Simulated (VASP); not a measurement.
# Zr2N: single point with revPBE+D3(BJ)

System: Zr2N, a slab with vacuum.

```
CELL_PARAMETERS angstrom
3.21740 0.00000 0.00000
-1.60870 2.78635 0.00000
0.00000 0.00000 22.49101
ATOMIC_POSITIONS crystal
Zr 0.33333 0.66667 0.31104
Zr 0.66667 0.33333 0.20008
Zr 0.33333 0.16667 0.59984
Zr 0.66667 0.83333 0.48888
N 0.00000 0.00000 0.25556
N 0.00000 0.50000 0.54436
```

```yaml
Program: VASP 6.6.1
Task: single point
Functional: revPBE
Dispersion: D3(BJ)
Potentials_or_basis: VASP PAW PBE potentials, release 64 (Zr_sv, N)
Cutoff: 520 eV
k_mesh: 12 × 12 × 1
Occupations: gaussian, width 0.1 eV
Spin: no spin polarisation
```

- Largest force: 1.351 eV/Å
- Band gap on the k mesh: zero (bands 29 and 30 overlap by 0.65 eV)
- Dispersion energy per atom: -0.591 eV

Forces on the atoms (eV/Å):
```
Zr  -0.021 -0.012  1.351
Zr   0.005  0.003 -0.137
Zr  -0.005 -0.003  0.137
Zr   0.021  0.012 -1.351
N   -0.019 -0.011 -0.031
N    0.019  0.011  0.031
```

Levels at points of the mesh, in eV from the Fermi level:
```csv
k point,band 25,band 26,band 27,band 28,band 29,band 30,band 31,band 32,band 33,band 34
"(0.00, 0.00, 0.00)",-2.52,-1.52,-1.10,-0.17,-0.12,0.46,0.46,0.47,0.48,1.57
"(0.50, 0.00, 0.00)",-2.50,-2.49,-0.11,0.15,0.35,0.36,1.56,1.57,2.35,2.39
"(0.00, 0.50, 0.00)",-2.50,-2.48,-0.35,0.32,0.34,0.90,1.33,1.57,1.77,2.43
```

It took 7.6 min on 1 thread of Oxide Virtual Turin-like Processor, on a shared host, peak memory 0.41 GiB.

Caveat: the PAW data sets were made with another functional, which shifts forces and pressure a little.
